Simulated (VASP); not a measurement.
# CdSe (I-4m2) in VASP: a series of runs

CdSe is run at these levels: PBEsol; tasks: single point.

Program: VASP 6.6.1. These are calculated values, not measurements. Logs are shortened: lines on timing, memory, paths and dates and some standing lists are left out, and cuts for length are marked.

**1. The cell of the first run**

It takes space group I-4m2 (No. 119, tetragonal). Conventional cell: a = 4.289 Å, b = 4.289 Å, c = 6.103 Å, α = 90.00°, β = 90.00°, γ = 90.00°. Within 3.5 Å of Cd (site symmetry -4m2) lie 4 Se at 2.63 Å. Se (site symmetry -4m2) has 4 Cd at 2.63 Å within 3.5 Å.

**2. Single point, PBEsol**

The input, INCAR:

```
SYSTEM = CdSe
ALGO     = Normal         ! electronic algorithm
EDIFF    = 1E-6           ! SCF threshold, eV
ENCUT    = 400            ! plane-wave cutoff, eV
GGA      = PS             ! functional
GGA_COMPAT= .False.      
ISIF     = 2              ! what is computed and relaxed
ISMEAR   = -1             ! smearing method
LASPH    = .True.         ! aspherical terms in the spheres
LCHARG   = .True.         ! write CHGCAR
LELF     = .True.         ! ELF
LREAL    = .False.        ! projectors in reciprocal space
LVHAR    = .True.       
LWAVE    = .False.        ! write WAVECAR
NBANDS   = 26             ! bands
NELM     = 120            ! most SCF steps
PREC     = Accurate       ! precision mode
SIGMA    = 0.05           ! smearing width, eV
```

The input, KPOINTS:

```
k-points
0
Gamma
  6 6 4
  0 0 0
```

The input, POSCAR:

```
CdSe
1.0
    3.0329650000      3.0329650000      0.0000000000
   -3.0329650000      3.0329650000      0.0000000000
    0.0000000000      0.0000000000      6.1026688139
Cd Se
2 2
Direct
    0.0000000000      0.0000000000      0.0000000000
    0.5000000000      0.5000000000      0.5000000000
    0.5000000000      0.0000000000      0.2500000000
    0.0000000000      0.5000000000      0.7500000000
```

Potentials or basis: VASP PAW PBE potentials, release 64 (Cd, Se).

Run with:

```bash
cat potpaw_PBE.64/Cd/POTCAR potpaw_PBE.64/Se/POTCAR > POTCAR
mpirun -np 1 vasp_std > vasp.out
```

OUTCAR:

```text
SYSTEM = CdSe
   EDIFF = 1E-6
   ENCUT = 400
   GGA = PS
   ISIF = 2
   ISMEAR = -1
   LASPH = .True.
   LREAL = .False.
   NELM = 120
   PREC = Accurate

 ion  position               nearest neighbor table
   1  0.000  0.000  0.000-   3 2.63   4 2.63   4 2.63   3 2.63
   2  0.500  0.500  0.500-   3 2.63   4 2.63   3 2.63   4 2.63
   3  0.500  0.000  0.250-   1 2.63   2 2.63   2 2.63   1 2.63
   4  0.000  0.500  0.750-   1 2.63   2 2.63   1 2.63   2 2.63

  LATTYP: Found a simple tetragonal cell.
 ALAT       =     4.2892602372
 C/A-ratio  =     1.4227788654

  Lattice vectors:

 A1 = (   3.0329650000,   3.0329650000,   0.0000000000)
 A2 = (  -3.0329650000,   3.0329650000,   0.0000000000)
 A3 = (   0.0000000000,   0.0000000000,   6.1026688139)

Analysis of symmetry for initial positions (statically):
=====================================================================
 Subroutine PRICEL returns following result:

  LATTYP: Found a body centered tetragonal cell.
 ALAT       =     4.2892602372
 C/A-ratio  =     1.4227788654

  Lattice vectors:

 A1 = (   3.0329650000,   0.0000000000,  -3.0513344070)
 A2 = (  -3.0329650000,   0.0000000000,  -3.0513344070)
 A3 = (   0.0000000000,   3.0329650000,   3.0513344070)

   2 primitive cells build up your supercell.

 Routine SETGRP: Setting up the symmetry group for a
 simple tetragonal supercell.

 Subroutine GETGRP returns: Found  8 space group operations
 (whereof  8 operations were pure point group operations)
 out of a pool of 16 trial point group operations.

The static configuration has the point symmetry D_2d.

Analysis of symmetry for dynamics (positions and initial velocities):
=====================================================================
 Subroutine PRICEL returns following result:

  LATTYP: Found a body centered tetragonal cell.
 ALAT       =     4.2892602372
 C/A-ratio  =     1.4227788654

  Lattice vectors:

 A1 = (   3.0329650000,   0.0000000000,  -3.0513344070)
 A2 = (  -3.0329650000,   0.0000000000,  -3.0513344070)
 A3 = (   0.0000000000,   3.0329650000,   3.0513344070)

   2 primitive cells build up your supercell.

 Routine SETGRP: Setting up the symmetry group for a
 simple tetragonal supercell.

 Subroutine GETGRP returns: Found  8 space group operations
 (whereof  8 operations were pure point group operations)
 out of a pool of 16 trial point group operations.

The dynamic configuration has the point symmetry D_2d.

 Subroutine INISYM returns: Found  8 space group operations
 (whereof  8 operations are pure point group operations),
 and found     2 'primitive' translations

----------------------------------------------------------------------------------------

                                     Primitive cell

  volume of cell :      56.1377

  direct lattice vectors                    reciprocal lattice vectors
     3.032965000  0.000000000 -3.051334407     0.164855183  0.164855183 -0.163862735
    -3.032965000  0.000000000 -3.051334407    -0.164855183  0.164855183 -0.163862735
     0.000000000  3.032965000  3.051334407     0.000000000  0.329710366  0.000000000

  length of vectors
     4.302268977  4.302268977  4.302268977     0.284965715  0.284965715  0.329710366

  position of ions in fractional coordinates (direct lattice)
     0.000000000  0.000000000  0.000000000
     0.250000000  0.750000000  0.500000000

  ion indices of the primitive-cell ions
   primitive index   ion index
                 1           1
                 2           3

----------------------------------------------------------------------------------------

 KPOINTS: k-points

Automatic generation of k-mesh.
 Grid dimensions read from file:
 generate k-points for:    6    6    4

 Generating k-lattice:

  Cartesian coordinates                     Fractional coordinates (reciprocal lattice)
     0.027475864  0.027475864  0.000000000     0.166666667  0.000000000  0.000000000
    -0.027475864  0.027475864  0.000000000     0.000000000  0.166666667  0.000000000
     0.000000000  0.000000000  0.040965684     0.000000000  0.000000000  0.250000000

  Length of vectors
     0.038856739  0.038856739  0.040965684

  Shift w.r.t. Gamma in fractional coordinates (k-lattice)
     0.000000000  0.000000000  0.000000000

 Subroutine IBZKPT returns following result:
 ===========================================

 Found     30 irreducible k-points:

 Following reciprocal coordinates:
            Coordinates               Weight
  0.000000  0.000000  0.000000      1.000000
  0.166667  0.000000  0.000000      4.000000
  0.333333  0.000000  0.000000      4.000000
  0.500000  0.000000  0.000000      2.000000
  0.166667  0.166667  0.000000      4.000000
  0.333333  0.166667  0.000000      8.000000
[... 16 lines left out ...]
  0.333333  0.000000  0.500000      4.000000
  0.500000  0.000000  0.500000      2.000000
 [... further k-points ...]
   k-points           NKPTS =     30   k-points in BZ     NKDIM =     30   number of bands    NBANDS=     26
   number of dos      NEDOS =    301   number of ions     NIONS =      4
   total plane-waves  NPLWV =  31360
   dimension x,y,z NGX =    28 NGY =   28 NGZ =   40
   dimension x,y,z NGXF=    56 NGYF=   56 NGZF=   80
   ions per type =               2   2
   NGX,Y,Z   is equivalent  to a cutoff of  10.85, 10.85, 10.90 a.u.
   NGXF,Y,Z  is equivalent  to a cutoff of  21.70, 21.70, 21.79 a.u.
 SYSTEM =  CdSe
   PREC   = accura    normal or accurate (medium, high low for compatibility)
   ISTART =      0    job   : 0-new  1-cont  2-samecut
   ICHARG =      2    charge: 1-file 2-atom 10-const
   ISPIN  =      1    spin polarized calculation?
   LNONCOLLINEAR =      F non collinear calculations
   LSORBIT =      F    spin-orbit coupling
   LASPH  =      T    aspherical Exc in radial PAW
   ENCUT  =  400.0 eV  29.40 Ry    5.42 a.u.   6.99  6.99  9.95*2*pi/ulx,y,z
   NELM   =    120;   NELMIN=  2; NELMDL= -5     # of ELM steps
   EDIFF  = 0.1E-05   stopping-criterion for ELM
   LREAL  =      F    real-space projection
   EDIFFG = 0.1E-04   stopping-criterion for IOM
   NSW    =      0    number of steps for IOM
   IBRION =     -1    ionic relax: 0-MD 1-quasi-New 2-CG
   NFREE  =      0    steps in history (QN), initial steepest desc. (CG)
   ISIF   =      2    stress and relaxation
   ISYM   =      2    0-nonsym 1-usesym 2-fastsym
   POTIM  = 0.5000    time-step for ionic-motion
   TEBEG  =    0.0;   TEEND  =   0.0 temperature during run
   PSTRESS=    0.0 pullay stress
   NELECT =      36.0000    total number of electrons
   NUPDOWN=      -1.0000    fix difference up-down
   EMIN   =  10.00;   EMAX   =-10.00  energy-range for DOS
   EFERMI =   0.00;   METHOD = LEGACY
   ISMEAR =    -1;   SIGMA  =   0.05  broadening in eV -4-tet -1-fermi 0-gaus
   EFERMI_NEDOS =   21; number of points for ismear=-14 and -15
   IALGO  =     38    algorithm
   IMIX   =      4    mixing-type and parameters
     AMIX     =   0.40;   BMIX     =  1.00
     AMIX_MAG =   1.60;   BMIX_MAG =  1.00
  volume/ion in A,a.u.               =      28.07       189.42
  Fermi-wavevector in a.u.,A,eV,Ry     =   1.120506  2.117449 17.082569  1.255533
  Thomas-Fermi vector in A             =   2.257153
   LORBIT       =      0    0 simple, 1 ext, 2 COOP (PROOUT), +10 PAW based schemes
   GGA     = PS    functional components
   LHFCALC =     F    Hartree Fock is set to
   AEXX    =    0.0000 exact exchange contribution
   IVDW    =     0    specifies the selected vdW correction
   LEPSILON=     F    determine dielectric tensor
   LRPA    =     F    only Hartree local field effects (RPA)
 non-spin polarized calculation
  energy-cutoff  :      400.00
  volume of cell :      112.28
 maximum number of plane-waves:      2072
 NGX is ok and might be reduce to    28

 number of electron      35.9999983 magnetization

 Free energy of the ion-electron system (eV)
  ---------------------------------------------------
  ext. energy  EPLUGINS =         0.00000000
  ---------------------------------------------------
  free energy    TOTEN  =       -12.34681266 eV

  energy without entropy =      -12.34667980  energy(sigma->0) =      -12.34674623

 E-fermi :   1.1086     XC(G=0):  -9.1084

 val. band max:        0.8375108543   @ k =   0.0000   0.0000   0.0000
 cond. band min:       1.3151977255   @ k =   0.0000   0.0000   0.0000
 fundamental gap:      0.4776868712
 Fermi energy:         1.1086254166

 k-point     1 :       0.0000    0.0000    0.0000
  band No.  band energies     occupation
      1     -11.8056      2.00000
      2     -11.3047      2.00000
      3      -7.0902      2.00000
      4      -7.0875      2.00000
      5      -7.0875      2.00000
      6      -6.8963      2.00000
[... 18 lines left out ...]
     25       9.7817      0.00000
     26      10.4325      0.00000

 k-point     2 :       0.1667    0.0000    0.0000
  band No.  band energies     occupation
      1     -11.7407      2.00000
      2     -11.3069      2.00000
      3      -7.0706      2.00000
      4      -7.0623      2.00000
      5      -7.0363      2.00000
      6      -6.9092      2.00000
[... 18 lines left out ...]
     25       9.2724      0.00000
     26      10.0342      0.00000

 k-point     3 :       0.3333    0.0000    0.0000
  band No.  band energies     occupation
      1     -11.5846      2.00000
      2     -11.3344      2.00000
      3      -7.0241      2.00000
      4      -7.0070      2.00000
      5      -6.9424      2.00000
      6      -6.8929      2.00000
[... 18 lines left out ...]
     25       8.3257      0.00000
     26       8.7914      0.00000

 k-point     4 :       0.5000    0.0000    0.0000
  band No.  band energies     occupation
      1     -11.4267      2.00000
      2     -11.4267      2.00000
      3      -6.9679      2.00000
      4      -6.9679      2.00000
      5      -6.9601      2.00000
      6      -6.9601      2.00000
[... 18 lines left out ...]
     25       7.8978      0.00000
     26       7.8978      0.00000

 k-point     5 :       0.1667    0.1667    0.0000
  band No.  band energies     occupation
      1     -11.6801      2.00000
      2     -11.3047      2.00000
      3      -7.0312      2.00000
      4      -7.0281      2.00000
      5      -7.0149      2.00000
      6      -6.9008      2.00000
[... 18 lines left out ...]
     25       8.3216      0.00000
     26       8.7439      0.00000

 k-point     6 :       0.3333    0.1667    0.0000
  band No.  band energies     occupation
      1     -11.5365      2.00000
      2     -11.3203      2.00000
      3      -6.9867      2.00000
      4      -6.9703      2.00000
      5      -6.9202      2.00000
      6      -6.8953      2.00000
[... 427 lines left out ...]
 k-point    21 :       0.0000    0.0000    0.5000
  band No.  band energies     occupation
      1     -11.5558      2.00000
      2     -11.5558      2.00000
      3      -6.9647      2.00000
      4      -6.9647      2.00000
      5      -6.9647      2.00000
      6      -6.9647      2.00000
[... 18 lines left out ...]
     25       8.4168      0.00000
     26       8.4168      0.00000

 k-point    22 :       0.1667    0.0000    0.5000
  band No.  band energies     occupation
      1     -11.5230      2.00000
      2     -11.5230      2.00000
      3      -6.9958      2.00000
      4      -6.9958      2.00000
      5      -6.9710      2.00000
      6      -6.9710      2.00000
[... 18 lines left out ...]
     25       8.0959      0.00000
     26       8.0959      0.00000

 k-point    23 :       0.3333    0.0000    0.5000
  band No.  band energies     occupation
      1     -11.4566      2.00000
      2     -11.4566      2.00000
      3      -6.9984      2.00000
      4      -6.9984      2.00000
      5      -6.9845      2.00000
      6      -6.9845      2.00000
[... 18 lines left out ...]
     25       7.7421      0.00000
     26       7.7421      0.00000

 k-point    24 :       0.5000    0.0000    0.5000
  band No.  band energies     occupation
      1     -11.4231      2.00000
      2     -11.4231      2.00000
      3      -6.9946      2.00000
      4      -6.9946      2.00000
      5      -6.9915      2.00000
      6      -6.9915      2.00000
[... 18 lines left out ...]
     25       8.1167      0.00000
     26       8.1167      0.00000

 [... further k-points ...]

------------------------ aborting loop because EDIFF is reached ----------------------------------------

  FORCE on cell =-STRESS in cart. coord.  units (eV):
  Direction    XX          YY          ZZ          XY          YZ          ZX
  --------------------------------------------------------------------------------------
  -------------------------------------------------------------------------------------
  Total        0.0655751      0.0655751     -0.0282108      0.0000000     -0.0000000      0.0000000
  in kB        0.9357604      0.9357604     -0.4025706      0.0000000     -0.0000000      0.0000000
  external PRESSURE =       0.4896501 kB  Pullay stress =       0.0000000 kB

 VOLUME and BASIS-vectors are now :
 -----------------------------------------------------------------------------
  energy-cutoff  :      400.00
  volume of cell :      112.28
      direct lattice vectors                 reciprocal lattice vectors
     3.032965000  3.032965000  0.000000000     0.164855183  0.164855183  0.000000000
    -3.032965000  3.032965000  0.000000000    -0.164855183  0.164855183  0.000000000
     0.000000000  0.000000000  6.102668814     0.000000000  0.000000000  0.163862735

 POSITION                                       TOTAL-FORCE (eV/Angst)
 -----------------------------------------------------------------------------------
      0.00000      0.00000      0.00000        -0.000000     -0.000000      0.000000
      0.00000      3.03296      3.05133         0.000000      0.000000     -0.000000
      1.51648      1.51648      1.52567         0.000000      0.000000      0.000000
     -1.51648      1.51648      4.57700         0.000000      0.000000      0.000000
 -----------------------------------------------------------------------------------
    total drift:                               -0.000000      0.000000      0.000000

  FREE ENERGIE OF THE ION-ELECTRON SYSTEM (eV)
  ---------------------------------------------------
  free  energy   TOTEN  =       -12.3468126597 eV

  energy  without entropy=      -12.3466797994  energy(sigma->0) =      -12.34674623
```

Run time: 38 s. Hardware: 1 thread of Intel Xeon 8481C, shared host; peak memory 0.2 GiB.

What came out:

| Item | Value |
| --- | --- |
| Free energy | -12.3468 eV |
| Pressure | 0.0 GPa |
| Band gap on the k mesh | 0.48 eV |

Caveat: semilocal functionals underestimate gaps, and a narrow one can read as zero; the PAW data sets were made with another functional, which shifts forces and pressure a little.

[end of part 1 of 2]
